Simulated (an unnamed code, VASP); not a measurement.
## Ge in VASP and in the unnamed code

The input INCAR:

```
SYSTEM = Ge
PREC = Accurate
ENCUT = 520
EDIFF = 1E-6
ISMEAR = -1
SIGMA = 0.02
LREAL = .False.
LASPH = .True.
NELM = 150
ALGO = Normal
ISIF = 2
LWAVE = .False.
LCHARG = .False.
MAGMOM = 0 0 0 0 0 0 0 0 0 0 0 0
LORBIT = 11
LSORBIT = .True.
GGA_COMPAT = .False.
LORBMOM = .True.
GGA = PE
NBANDS = 70
KPAR = 4
```

KPOINTS

```
Automatic mesh
0
Gamma
  12 12 4
  0 0 0
```

The input POSCAR:

```
Ge
1.0
    3.9976151877      0.0000000000      0.0000000000
   -1.9988075938      3.4620363071      0.0000000000
    0.0000000000      0.0000000000      6.5928194951
Ge
4
Direct
    0.3333333333      0.6666666667      0.0003695976
    0.6666666667      0.3333333333      0.5003695976
    0.3333333333      0.6666666667      0.3746304024
    0.6666666667      0.3333333333      0.8746304024
```

Input for the unnamed code:

```yaml
crystal:
  lattice:
    - [3.9976151877, 0.0, 0.0]
    - [-1.9988075938, 3.4620363071, 0.0]
    - [0.0, 0.0, 6.5928194951]
  atoms:
    - { symbol: Ge, position: [0.3333333333, 0.6666666667, 0.0003695976] }
    - { symbol: Ge, position: [0.6666666667, 0.3333333333, 0.5003695976] }
    - { symbol: Ge, position: [0.3333333333, 0.6666666667, 0.3746304024] }
    - { symbol: Ge, position: [0.6666666667, 0.3333333333, 0.8746304024] }
kpoints:
  mp_grid: { grid: [12, 12, 4] }
  band_path:
    path:
      - [0.0, 0.0, 0.0]
      - [0.5, 0.0, 0.0]
      - [0.3333333333, 0.3333333333, 0.0]
      - [0.0, 0.0, 0.5]
      - [0.5, 0.0, 0.5]
      - [0.3333333333, 0.3333333333, 0.5]
      - [0.0, 0.0, 0.05]
      - [0.0, 0.0, 0.15]
    npoints: 1
hamiltonian:
  xc: pbe
scf:
  occupations: { method: fermi_dirac, width: 0.02 }
  n_extra_bands: 10
magnetization:
  noncollinear: true
  spin_orbit: true
output:
  forces: true
  stress: true
  eigenvalues: true
  write_density: true
  write_potential: true
  elf: true
  volumetric_format: npy
```

Alike in both runs: task single point; functional PBE; k mesh 12 × 12 × 4; occupations fermi-dirac, width 0.02 eV; non-collinear spin, spin-orbit coupling.

|  | VASP | unnamed code |
| --- | --- | --- |
| version | VASP 6.6.1 | unnamed code |
| potentials or method | VASP PAW PBE potentials, release 64 (Ge_d) | plane waves, PAW |
| plane-wave cutoff (eV) | 520 | 420 |
| valence electrons in the cell | 56 | 56 |

|  | VASP | unnamed code | unnamed code less VASP |
| --- | --- | --- | --- |
| pressure (GPa) | 2.9 | 3.0 | +0.04 |
| rms of the force components (eV/Å) | 0.004 | 0.004 | +0.0004 |

Atom by atom the forces differ by 0.000 eV/Å (rms over components). With one functional, cell and mesh, what is left measures potentials, basis and numerics.

Run times:

- unnamed code: 43 s of wall time on 2 threads of an Arm Neoverse V2, started by `dft run input.yaml --threads 2 --pin off --max-ram 2211MiB --backend cpu --events-out ev --progress --plain --runs-dir out`.

Each run was timed once on a shared host, so it is rough. A time includes anything else that the run computed. The unnamed code was a development build.
